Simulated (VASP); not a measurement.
# AlP (m.gw) (Imm2) in VASP: single point with PBE

Aim: the single point of AlP (m.gw) with PBE.

Program: VASP 6.6.1. These are calculated values, not measurements. Logs are shortened: lines on timing, memory, paths and dates and some standing lists are left out, and cuts for length are marked.

### 1 The cell of the first run

It takes space group Imm2 (No. 44, orthorhombic). The conventional cell has a = 3.872 Å, b = 3.909 Å, c = 5.475 Å, α = 90.00°, β = 90.00°, γ = 90.00°. Within 3.1 Å of Al (site symmetry mm2) lie 4 P at 2.38 Å. P (site symmetry mm2) has 4 Al at 2.38 Å within 3.1 Å.

### 2 Single point, PBE

Contents of INCAR:

```
SYSTEM = AlP
ALGO = Normal
EDIFF = 1E-6
ENCUT = 500
GGA = PE
GGA_COMPAT = .FALSE.
ISIF = 2
ISMEAR = 0
LASPH = .TRUE.
LCHARG = .FALSE.
LREAL = .FALSE.
LWAVE = .FALSE.
NBANDS = 16
NELM = 120
PREC = Accurate
SIGMA = 0.01
```

Contents of KPOINTS:

```
k-points
0
G
  4 4 4
  0 0 0
```

Contents of POSCAR:

```
AlP
1.0
    3.8717334352      0.0000000000      0.0000000000
    0.0000000000      5.4754579339      0.0000000000
    0.0000000000      0.0000000000      3.9093203671
Al P
2 2
Direct
    0.0000000000      0.0007367259      0.0000000000
    0.5000000000      0.5007367259      0.5000000000
    0.0000000000      0.2492632741      0.5000000000
    0.5000000000      0.7492632741      0.0000000000
```

Potentials or basis: VASP PAW PBE potentials, release 64 (Al, P).

Launch:

```bash
$ cat potpaw_PBE.64/Al/POTCAR potpaw_PBE.64/P/POTCAR > POTCAR
$ mpirun -np 1 vasp_std > vasp.out
```

OUTCAR:

```text
SYSTEM = AlP
   EDIFF = 1E-6
   ENCUT = 500
   GGA = PE
   ISIF = 2
   ISMEAR = 0
   LASPH = .TRUE.
   LREAL = .FALSE.
   NELM = 120
   PREC = Accurate

 ion  position               nearest neighbor table
   1  0.000  0.001  0.000-   4 2.38   4 2.38   3 2.38   3 2.38
   2  0.500  0.501  0.500-   3 2.38   3 2.38   4 2.38   4 2.38
   3  0.000  0.249  0.500-   2 2.38   2 2.38   1 2.38   1 2.38
   4  0.500  0.749  0.000-   1 2.38   1 2.38   2 2.38   2 2.38

  LATTYP: Found a simple orthorhombic cell.
 ALAT       =     3.8717334352
 B/A-ratio  =     1.0097080371
 C/A-ratio  =     1.4142135624

  Lattice vectors:

 A1 = (  -3.8717334352,   0.0000000000,   0.0000000000)
 A2 = (   0.0000000000,   0.0000000000,   3.9093203671)
 A3 = (   0.0000000000,   5.4754579339,   0.0000000000)

Analysis of symmetry for initial positions (statically):
=====================================================================
 Subroutine PRICEL returns following result:

  LATTYP: Found a body centered orthorhombic cell.
 ALAT       =     3.8717334352
 B/A-ratio  =     1.0097080371
 C/A-ratio  =     1.4142135624

  Lattice vectors:

 A1 = (   1.9358667176,   2.7377289669,   1.9546601835)
 A2 = (  -1.9358667176,   2.7377289670,  -1.9546601835)
 A3 = (  -1.9358667176,  -2.7377289669,   1.9546601836)

   2 primitive cells build up your supercell.

 Routine SETGRP: Setting up the symmetry group for a
 simple orthorhombic supercell.

 Subroutine GETGRP returns: Found  4 space group operations
 (whereof  4 operations were pure point group operations)
 out of a pool of  8 trial point group operations.

The static configuration has the point symmetry C_2v.

Analysis of symmetry for dynamics (positions and initial velocities):
=====================================================================
 Subroutine PRICEL returns following result:

  LATTYP: Found a body centered orthorhombic cell.
 ALAT       =     3.8717334352
 B/A-ratio  =     1.0097080371
 C/A-ratio  =     1.4142135624

  Lattice vectors:

 A1 = (   1.9358667176,   2.7377289669,   1.9546601835)
 A2 = (  -1.9358667176,   2.7377289670,  -1.9546601835)
 A3 = (  -1.9358667176,  -2.7377289669,   1.9546601836)

   2 primitive cells build up your supercell.

 Routine SETGRP: Setting up the symmetry group for a
 simple orthorhombic supercell.

[... 97 lines left out ...]
   ICHARG =      2    charge: 1-file 2-atom 10-const
   ISPIN  =      1    spin polarized calculation?
   LNONCOLLINEAR =      F non collinear calculations
   LSORBIT =      F    spin-orbit coupling
   LASPH  =      T    aspherical Exc in radial PAW
   ENCUT  =  500.0 eV  36.75 Ry    6.06 a.u.   7.06  9.98  7.13*2*pi/ulx,y,z
   NELM   =    120;   NELMIN=  2; NELMDL= -5     # of ELM steps
   EDIFF  = 0.1E-05   stopping-criterion for ELM
   LREAL  =      F    real-space projection
   EDIFFG = 0.1E-04   stopping-criterion for IOM
   NSW    =      0    number of steps for IOM
   IBRION =     -1    ionic relax: 0-MD 1-quasi-New 2-CG
   NFREE  =      0    steps in history (QN), initial steepest desc. (CG)
   ISIF   =      2    stress and relaxation
   ISYM   =      2    0-nonsym 1-usesym 2-fastsym
   POTIM  = 0.5000    time-step for ionic-motion
   TEBEG  =    0.0;   TEEND  =   0.0 temperature during run
   PSTRESS=    0.0 pullay stress
   NELECT =      16.0000    total number of electrons
   NUPDOWN=      -1.0000    fix difference up-down
   EMIN   =  10.00;   EMAX   =-10.00  energy-range for DOS
   EFERMI =   0.00;   METHOD = LEGACY
   ISMEAR =     0;   SIGMA  =   0.01  broadening in eV -4-tet -1-fermi 0-gaus
   EFERMI_NEDOS =   21; number of points for ismear=-14 and -15
   IALGO  =     38    algorithm
   IMIX   =      4    mixing-type and parameters
     AMIX     =   0.40;   BMIX     =  1.00
     AMIX_MAG =   1.60;   BMIX_MAG =  1.00
  volume/ion in A,a.u.               =      20.72       139.82
  Fermi-wavevector in a.u.,A,eV,Ry     =   0.946177  1.788015 12.180631  0.895251
  Thomas-Fermi vector in A             =   2.074150
   LORBIT       =      0    0 simple, 1 ext, 2 COOP (PROOUT), +10 PAW based schemes
   GGA     = PE    functional components
   LHFCALC =     F    Hartree Fock is set to
   AEXX    =    0.0000 exact exchange contribution
   IVDW    =     0    specifies the selected vdW correction
   LEPSILON=     F    determine dielectric tensor
   LRPA    =     F    only Hartree local field effects (RPA)
 non-spin polarized calculation
 Gauss-broadening in eV      SIGMA  =   0.01
  energy-cutoff  :      500.00
  volume of cell :       82.88
 maximum number of plane-waves:      2120
   NGX = 15   NGY = 19   NGZ = 15

 number of electron      16.0000002 magnetization

 Free energy of the ion-electron system (eV)
  ---------------------------------------------------
  ext. energy  EPLUGINS =         0.00000000
  ---------------------------------------------------
  free energy    TOTEN  =       -20.68945600 eV

  energy without entropy =      -20.68945600  energy(sigma->0) =      -20.68945600

 E-fermi :   4.5488     XC(G=0):  -9.1330

 val. band max:        4.4609669978   @ k =   0.0000   0.0000   0.0000
 cond. band min:       6.0130160289   @ k =   0.0000   0.0000   0.0000
 fundamental gap:      1.5520490311
 Fermi energy:         4.5487927073

 k-point     1 :       0.0000    0.0000    0.0000
  band No.  band energies     occupation
      1      -6.9755      2.00000
      2      -4.6810      2.00000
      3      -0.8032      2.00000
      4       2.2813      2.00000
      5       2.3958      2.00000
      6       4.3825      2.00000
[... 433 lines left out ...]
      3      -0.6729      2.00000
      4      -0.6729      2.00000
      5       1.8331      2.00000
      6       1.8331      2.00000
[... 8 lines left out ...]
     15      13.3980      0.00000
     16      13.3980      0.00000

 [... further k-points ...]
[... 5 lines left out ...]
  --------------------------------------------------------------------------------------
  -------------------------------------------------------------------------------------
  Total        0.7450476      0.2098732      0.1269673      0.0000000      0.0000000      0.0000000
  in kB       14.4034806      4.0573303      2.4545694      0.0000000      0.0000000      0.0000000
  external PRESSURE =       6.9717934 kB  Pullay stress =       0.0000000 kB

 VOLUME and BASIS-vectors are now :
 -----------------------------------------------------------------------------
  energy-cutoff  :      500.00
  volume of cell :       82.88
      direct lattice vectors                 reciprocal lattice vectors
     3.871733435  0.000000000  0.000000000     0.258282244  0.000000000  0.000000000
     0.000000000  5.475457934  0.000000000     0.000000000  0.182633126  0.000000000
     0.000000000  0.000000000  3.909320367     0.000000000  0.000000000  0.255798938

 POSITION                                       TOTAL-FORCE (eV/Angst)
 -----------------------------------------------------------------------------------
      0.00000      0.00403      0.00000         0.000000     -0.003122      0.000000
      1.93587      2.74176      1.95466         0.000000     -0.003122      0.000000
      0.00000      1.36483      1.95466         0.000000      0.003122      0.000000
      1.93587      4.10256      0.00000         0.000000      0.003122      0.000000
 -----------------------------------------------------------------------------------
    total drift:                               -0.000000     -0.000028      0.000000

  FREE ENERGIE OF THE ION-ELECTRON SYSTEM (eV)
  ---------------------------------------------------
  free  energy   TOTEN  =       -20.6894560032 eV

  energy  without entropy=      -20.6894560032  energy(sigma->0) =      -20.68945600
```

OSZICAR:

```text
N       E                     dE             d eps       ncg     rms          rms(c)
DAV:   1     0.330823396989E+02    0.33082E+02   -0.55435E+03   864   0.761E+02
DAV:   2    -0.185344020101E+02   -0.51617E+02   -0.46801E+02  1192   0.123E+02
DAV:   3    -0.213594926612E+02   -0.28251E+01   -0.28126E+01  1144   0.287E+01
DAV:   4    -0.213947210334E+02   -0.35228E-01   -0.35223E-01  1072   0.403E+00
DAV:   5    -0.213955577789E+02   -0.83675E-03   -0.83673E-03  1144   0.603E-01    0.630E+00
DAV:   6    -0.207710636757E+02    0.62449E+00   -0.80725E-01   992   0.405E+00    0.398E+00
DAV:   7    -0.206883202995E+02    0.82743E-01   -0.37460E-01  1088   0.278E+00    0.188E+00
DAV:   8    -0.206896509855E+02   -0.13307E-02   -0.33228E-02   960   0.947E-01    0.359E-01
DAV:   9    -0.206890591466E+02    0.59184E-03   -0.16914E-03  1056   0.246E-01    0.122E-01
DAV:  10    -0.206894800209E+02   -0.42087E-03   -0.69987E-04   976   0.143E-01    0.275E-02
DAV:  11    -0.206894539895E+02    0.26031E-04   -0.11055E-04  1056   0.501E-02    0.247E-02
DAV:  12    -0.206894558632E+02   -0.18737E-05   -0.79910E-06  1112   0.159E-02    0.212E-02
DAV:  13    -0.206894560032E+02   -0.13998E-06   -0.37375E-06   984   0.917E-03
   1 F= -.20689456E+02 E0= -.20689456E+02  d E =-.279620E-37
```

stdout:

```text
POSCAR found type information on POSCAR AlP
 POSCAR found :  2 types and       4 ions
 scaLAPACK will be used
 LDA part: xc-table for (Slater+PW92), standard interpolation
 POSCAR, INCAR and KPOINTS ok, starting setup
 FFT: planning ... GRIDC
 FFT: planning ... GRID_SOFT
 FFT: planning ... GRID
 WAVECAR not read
 entering main loop
```

Run time: 12 s. Hardware: 1 thread of AMD EPYC 9R45 (Zen 5), shared host; peak memory 0.15 GiB.

What came out:

```yaml
Free_energy: -20.6895 eV
Pressure: 0.7 GPa
Largest_force: 0.003 eV/Å
Band_gap_on_the_k_mesh: 1.55 eV
```

Forces in eV/Å, atoms in the order of the input:
```
Al   0.000 -0.003  0.000
Al   0.000 -0.003  0.000
P    0.000  0.003  0.000
P    0.000  0.003  0.000
```

A k mesh can miss the band edges. As with any semilocal functional, this PBE gap is likely too small.
